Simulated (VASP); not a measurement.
# RbZnBr3 (Pm-3m) in VASP: further runs, part 2 of 3

VASP 6.6.1.

### 3 Single point, PBE

This run uses another cell than the first one, of 30.12 Å³/atom.

Contents of INCAR:

```
SYSTEM = RbZnBr3
ALGO = Normal
EDIFF = 1E-6
ENCUT = 500
GGA = PE
GGA_COMPAT = .FALSE.
ISIF = 2
ISMEAR = 0
LASPH = .TRUE.
LCHARG = .FALSE.
LREAL = .FALSE.
LWAVE = .FALSE.
NBANDS = 29
NELM = 120
PREC = Accurate
SIGMA = 0.01
```

Contents of KPOINTS:

```
k-points
0
G
  4 4 4
  0 0 0
```

Contents of POSCAR:

```
RbZnBr3
1.0
    5.3201944589      0.0000000000      0.0000000000
    0.0000000000      5.3201944589      0.0000000000
    0.0000000000      0.0000000000      5.3201944589
Rb Zn Br
1 1 3
Direct
    0.0000000000      0.0000000000      0.0000000000
    0.5000000000      0.5000000000      0.5000000000
    0.5000000000      0.5000000000      0.0000000000
    0.5000000000      0.0000000000      0.5000000000
    0.0000000000      0.5000000000      0.5000000000
```

Potentials or basis: VASP PAW PBE potentials, release 64 (Rb_sv, Zn, Br).

Command:

```bash
cat potpaw_PBE.64/Rb_sv/POTCAR potpaw_PBE.64/Zn/POTCAR potpaw_PBE.64/Br/POTCAR > POTCAR
mpirun -np 1 vasp_std > vasp.out
```

OUTCAR:

```text
SYSTEM = RbZnBr3
   EDIFF = 1E-6
   ENCUT = 500
   GGA = PE
   ISIF = 2
   ISMEAR = 0
   LASPH = .TRUE.
   LREAL = .FALSE.
   NELM = 120
   PREC = Accurate

 ion  position               nearest neighbor table
   1  0.000  0.000  0.000-   3 3.76   4 3.76   5 3.76   4 3.76   5 3.76   3 3.76   5 3.76   5 3.76
                             3 3.76   4 3.76   4 3.76   3 3.76
   2  0.500  0.500  0.500-   3 2.66   4 2.66   5 2.66   3 2.66   4 2.66   5 2.66
   3  0.500  0.500  0.000-   2 2.66   2 2.66   1 3.76   1 3.76   1 3.76   1 3.76
   4  0.500  0.000  0.500-   2 2.66   2 2.66   1 3.76   1 3.76   1 3.76   1 3.76
   5  0.000  0.500  0.500-   2 2.66   2 2.66   1 3.76   1 3.76   1 3.76   1 3.76

  LATTYP: Found a simple cubic cell.
 ALAT       =     5.3201944589

  Lattice vectors:

 A1 = (   5.3201944589,   0.0000000000,   0.0000000000)
 A2 = (   0.0000000000,   5.3201944589,   0.0000000000)
 A3 = (   0.0000000000,   0.0000000000,   5.3201944589)

Analysis of symmetry for initial positions (statically):
=====================================================================
 Subroutine PRICEL returns:
 Original cell was already a primitive cell.

 Routine SETGRP: Setting up the symmetry group for a
 simple cubic supercell.

 Subroutine GETGRP returns: Found 48 space group operations
 (whereof 48 operations were pure point group operations)
 out of a pool of 48 trial point group operations.

The static configuration has the point symmetry O_h .

Analysis of symmetry for dynamics (positions and initial velocities):
=====================================================================
 Subroutine PRICEL returns:
 Original cell was already a primitive cell.

 Routine SETGRP: Setting up the symmetry group for a
 simple cubic supercell.

 Subroutine GETGRP returns: Found 48 space group operations
 (whereof 48 operations were pure point group operations)
 out of a pool of 48 trial point group operations.

The dynamic configuration has the point symmetry O_h .

 Subroutine INISYM returns: Found 48 space group operations
 (whereof 48 operations are pure point group operations),
 and found     1 'primitive' translations

----------------------------------------------------------------------------------------

                                     Primitive cell

  volume of cell :     150.5853

  direct lattice vectors                    reciprocal lattice vectors
     5.320194459  0.000000000  0.000000000     0.187963054  0.000000000  0.000000000
     0.000000000  5.320194459  0.000000000     0.000000000  0.187963054  0.000000000
     0.000000000  0.000000000  5.320194459     0.000000000  0.000000000  0.187963054

  length of vectors
     5.320194459  5.320194459  5.320194459     0.187963054  0.187963054  0.187963054

  position of ions in fractional coordinates (direct lattice)
     0.000000000  0.000000000  0.000000000
     0.500000000  0.500000000  0.500000000
     0.500000000  0.500000000  0.000000000
     0.500000000  0.000000000  0.500000000
     0.000000000  0.500000000  0.500000000

  ion indices of the primitive-cell ions
   primitive index   ion index
                 1           1
                 2           2
                 3           3
[... 28 lines left out ...]

 Following reciprocal coordinates:
            Coordinates               Weight
  0.000000  0.000000  0.000000      1.000000
  0.250000  0.000000  0.000000      6.000000
  0.500000  0.000000  0.000000      3.000000
  0.250000  0.250000  0.000000     12.000000
  0.500000  0.250000  0.000000     12.000000
  0.500000  0.500000  0.000000      3.000000
  0.250000  0.250000  0.250000      8.000000
  0.500000  0.250000  0.250000     12.000000
  0.500000  0.500000  0.250000      6.000000
  0.500000  0.500000  0.500000      1.000000
   k-points           NKPTS =     10   k-points in BZ     NKDIM =     10   number of bands    NBANDS=     29
   number of dos      NEDOS =    301   number of ions     NIONS =      5
   total plane-waves  NPLWV =  64000
   dimension x,y,z NGX =    40 NGY =   40 NGZ =   40
   dimension x,y,z NGXF=    80 NGYF=   80 NGZF=   80
   ions per type =               1   1   3
   NGX,Y,Z   is equivalent  to a cutoff of  12.50, 12.50, 12.50 a.u.
   NGXF,Y,Z  is equivalent  to a cutoff of  25.00, 25.00, 25.00 a.u.
 SYSTEM =  RbZnBr3
   PREC   = accura    normal or accurate (medium, high low for compatibility)
   ISTART =      0    job   : 0-new  1-cont  2-samecut
   ICHARG =      2    charge: 1-file 2-atom 10-const
   ISPIN  =      1    spin polarized calculation?
   LNONCOLLINEAR =      F non collinear calculations
   LSORBIT =      F    spin-orbit coupling
   LASPH  =      T    aspherical Exc in radial PAW
   ENCUT  =  500.0 eV  36.75 Ry    6.06 a.u.   9.70  9.70  9.70*2*pi/ulx,y,z
   NELM   =    120;   NELMIN=  2; NELMDL= -5     # of ELM steps
   EDIFF  = 0.1E-05   stopping-criterion for ELM
   LREAL  =      F    real-space projection
   EDIFFG = 0.1E-04   stopping-criterion for IOM
   NSW    =      0    number of steps for IOM
   IBRION =     -1    ionic relax: 0-MD 1-quasi-New 2-CG
   NFREE  =      0    steps in history (QN), initial steepest desc. (CG)
   ISIF   =      2    stress and relaxation
   ISYM   =      2    0-nonsym 1-usesym 2-fastsym
   POTIM  = 0.5000    time-step for ionic-motion
   TEBEG  =    0.0;   TEEND  =   0.0 temperature during run
   PSTRESS=    0.0 pullay stress
   NELECT =      42.0000    total number of electrons
   NUPDOWN=      -1.0000    fix difference up-down
   EMIN   =  10.00;   EMAX   =-10.00  energy-range for DOS
   EFERMI =   0.00;   METHOD = LEGACY
   ISMEAR =     0;   SIGMA  =   0.01  broadening in eV -4-tet -1-fermi 0-gaus
   EFERMI_NEDOS =   21; number of points for ismear=-14 and -15
   IALGO  =     38    algorithm
   IMIX   =      4    mixing-type and parameters
     AMIX     =   0.40;   BMIX     =  1.00
     AMIX_MAG =   1.60;   BMIX_MAG =  1.00
  volume/ion in A,a.u.               =      30.12       203.24
  Fermi-wavevector in a.u.,A,eV,Ry     =   1.069622  2.021293 15.566313  1.144092
  Thomas-Fermi vector in A             =   2.205307
   LORBIT       =      0    0 simple, 1 ext, 2 COOP (PROOUT), +10 PAW based schemes
   GGA     = PE    functional components
   LHFCALC =     F    Hartree Fock is set to
   AEXX    =    0.0000 exact exchange contribution
   IVDW    =     0    specifies the selected vdW correction
   LEPSILON=     F    determine dielectric tensor
   LRPA    =     F    only Hartree local field effects (RPA)
 non-spin polarized calculation
 Gauss-broadening in eV      SIGMA  =   0.01
  energy-cutoff  :      500.00
  volume of cell :      150.59
 maximum number of plane-waves:      3887
 NGX is ok and might be reduce to    40

 number of electron      42.0000030 magnetization

 Free energy of the ion-electron system (eV)
  ---------------------------------------------------
  ext. energy  EPLUGINS =         0.00000000
  ---------------------------------------------------
  free energy    TOTEN  =       -12.72668016 eV

  energy without entropy =      -12.72668016  energy(sigma->0) =      -12.72668016

 E-fermi :  -0.1216     XC(G=0):  -8.3494

 val. band max:       -0.1642528415   @ k =   0.5000   0.5000   0.5000
 cond. band min:      -0.0601412523   @ k =   0.0000   0.0000   0.0000
 fundamental gap:      0.1041115892
 Fermi energy:        -0.1215588768

 k-point     1 :       0.0000    0.0000    0.0000
  band No.  band energies     occupation
      1     -25.1870      2.00000
      2     -14.0009      2.00000
      3     -13.2474      2.00000
      4     -13.2474      2.00000
      5      -9.2873      2.00000
      6      -9.2873      2.00000
[... 309 lines left out ...]
     28       7.7834      0.00000
     29       7.7834      0.00000

------------------------ aborting loop because EDIFF is reached ----------------------------------------

  FORCE on cell =-STRESS in cart. coord.  units (eV):
  Direction    XX          YY          ZZ          XY          YZ          ZX
  --------------------------------------------------------------------------------------
  -------------------------------------------------------------------------------------
  Total        0.0601295      0.0601295      0.0601295     -0.0000000      0.0000000     -0.0000000
  in kB        0.6397576      0.6397576      0.6397576     -0.0000000      0.0000000     -0.0000000
  external PRESSURE =       0.6397576 kB  Pullay stress =       0.0000000 kB

 VOLUME and BASIS-vectors are now :
 -----------------------------------------------------------------------------
  energy-cutoff  :      500.00
  volume of cell :      150.59
      direct lattice vectors                 reciprocal lattice vectors
     5.320194459  0.000000000  0.000000000     0.187963054  0.000000000  0.000000000
     0.000000000  5.320194459  0.000000000     0.000000000  0.187963054  0.000000000
     0.000000000  0.000000000  5.320194459     0.000000000  0.000000000  0.187963054

 POSITION                                       TOTAL-FORCE (eV/Angst)
 -----------------------------------------------------------------------------------
      0.00000      0.00000      0.00000         0.000000      0.000000      0.000000
      2.66010      2.66010      2.66010         0.000000      0.000000      0.000000
      2.66010      2.66010      0.00000         0.000000      0.000000      0.000000
      2.66010      0.00000      2.66010         0.000000      0.000000      0.000000
      0.00000      2.66010      2.66010         0.000000      0.000000      0.000000
 -----------------------------------------------------------------------------------
    total drift:                               -0.000000      0.000000     -0.000000

  FREE ENERGIE OF THE ION-ELECTRON SYSTEM (eV)
  ---------------------------------------------------
  free  energy   TOTEN  =       -12.7266801640 eV

  energy  without entropy=      -12.7266801640  energy(sigma->0) =      -12.72668016
```

OSZICAR:

```text
N       E                     dE             d eps       ncg     rms          rms(c)
DAV:   1     0.307592091266E+03    0.30759E+03   -0.18071E+04   580   0.133E+03
DAV:   2     0.161979468996E+02   -0.29139E+03   -0.28109E+03   680   0.288E+02
DAV:   3    -0.128282141222E+02   -0.29026E+02   -0.28897E+02   684   0.968E+01
DAV:   4    -0.135649225149E+02   -0.73671E+00   -0.73537E+00   894   0.156E+01
DAV:   5    -0.135775086590E+02   -0.12586E-01   -0.12584E-01   787   0.163E+00    0.571E+00
DAV:   6    -0.128219265806E+02    0.75558E+00   -0.12856E+00   769   0.267E+01    0.427E+00
DAV:   7    -0.127254351269E+02    0.96491E-01   -0.87807E-01   692   0.502E+00    0.164E+00
DAV:   8    -0.127262320782E+02   -0.79695E-03   -0.66269E-02   695   0.214E+00    0.523E-01
DAV:   9    -0.127265826722E+02   -0.35059E-03   -0.10109E-02   663   0.142E+00    0.848E-02
DAV:  10    -0.127265891160E+02   -0.64439E-05   -0.16259E-03   732   0.427E-01    0.467E-02
DAV:  11    -0.127266762389E+02   -0.87123E-04   -0.36840E-04   721   0.224E-01    0.224E-02
DAV:  12    -0.127266803008E+02   -0.40619E-05   -0.15234E-04   695   0.157E-01    0.709E-03
DAV:  13    -0.127266805722E+02   -0.27140E-06   -0.12116E-05   723   0.287E-02    0.246E-03
DAV:  14    -0.127266801640E+02    0.40812E-06   -0.18554E-06   578   0.132E-02
   1 F= -.12726680E+02 E0= -.12726680E+02  d E =-.320751E-11
```

Wall time 50 s (1 thread of Intel Xeon 8481C, shared host); peak memory 0.25 GiB.

What came out:

```yaml
Free_energy: -12.7267 eV
Pressure: 0.1 GPa
Band_gap_on_the_k_mesh: 0.10 eV (least direct gap 0.56 eV)
```

Caveat: semilocal functionals underestimate gaps, and a narrow one can read as zero. A k mesh can miss the band edges.

### 4 Single point, r2SCAN

This run uses another cell than the first one, of 28.92 Å³/atom.

Changes to POSCAR since step 3:

```diff
@@ -2,5 +2,5 @@
 1.0
-    5.3201944589      0.0000000000      0.0000000000
-    0.0000000000      5.3201944589      0.0000000000
-    0.0000000000      0.0000000000      5.3201944589
+    5.2486225810      0.0000000000      0.0000000000
+    0.0000000000      5.2486225810      0.0000000000
+    0.0000000000      0.0000000000      5.2486225810
 Rb Zn Br
```

Contents of INCAR.step1:

```
SYSTEM = RbZnBr3
PREC     = Accurate       ! precision mode
ENCUT    = 550            ! plane-wave cutoff, eV
ISMEAR   = 0              ! smearing method
SIGMA    = 0.01           ! smearing width, eV
LREAL    = .FALSE.        ! projectors in reciprocal space
LASPH    = .TRUE.         ! aspherical terms in the spheres
NELM     = 120            ! most SCF steps
NBANDS   = 29             ! bands
GGA      = PE             ! functional
ALGO     = Normal         ! electronic algorithm
EDIFF    = 1E-5           ! SCF threshold, eV
LWAVE    = .TRUE.         ! write WAVECAR
LCHARG   = .FALSE.        ! write CHGCAR
GGA_COMPAT= .FALSE.
```

Contents of INCAR.step2:

```
SYSTEM = RbZnBr3
PREC     = Accurate       ! precision mode
ENCUT    = 550            ! plane-wave cutoff, eV
EDIFF    = 1E-6           ! SCF threshold, eV
ISMEAR   = 0              ! smearing method
SIGMA    = 0.01           ! smearing width, eV
LREAL    = .FALSE.        ! projectors in reciprocal space
LASPH    = .TRUE.         ! aspherical terms in the spheres
NELM     = 120            ! most SCF steps
ALGO     = Normal         ! electronic algorithm
ISIF     = 2              ! what is computed and relaxed
LWAVE    = .FALSE.        ! write WAVECAR
LCHARG   = .FALSE.        ! write CHGCAR
METAGGA  = R2SCAN         ! meta-GGA
LMIXTAU  = .TRUE.       
NBANDS   = 29             ! bands
ISTART   = 1            
GGA_COMPAT= .FALSE.
```

Contents of KPOINTS:

```
regular mesh
0
G
  4 4 4
  0 0 0
```

Command:

```bash
cat potpaw_PBE.64/Rb_sv/POTCAR potpaw_PBE.64/Zn/POTCAR potpaw_PBE.64/Br/POTCAR > POTCAR
cp INCAR.step1 INCAR
mpirun -np 1 vasp_std > vasp.out
cp INCAR.step2 INCAR
mpirun -np 1 vasp_std > vasp.out
```

Run time: 2.5 min. Hardware: 1 thread of Intel Xeon (Emerald Rapids), shared host; peak memory 0.29 GiB.

Results (log left out):

- Free energy: -69.3693 eV
- Pressure: 0.0 GPa
- Band gap on the k mesh: 0.77 eV (least direct gap 1.25 eV)

Levels at points of the mesh, in eV from the valence-band top:
```tsv
k point	band 18	band 19	band 20	band 21	band 22	band 23	band 24	band 25
(0.00, 0.00, 0.00)	-0.87	-0.49	-0.49	-0.49	0.77	5.40	6.50	6.50
(0.50, 0.00, 0.00)	-1.15	-1.14	-0.71	-0.71	3.85	7.05	7.50	8.19
(0.50, 0.50, 0.00)	-1.25	-1.25	-0.32	-0.02	5.70	6.81	6.81	8.37
(0.50, 0.50, 0.50)	-0.30	0.00	0.00	0.00	5.83	5.83	5.83	6.53
```

Caveat: semilocal functionals underestimate gaps, and a narrow one can read as zero; the PAW data sets were made with another functional, which shifts forces and pressure a little. A k mesh can miss the band edges.

[end of part 2 of 3]
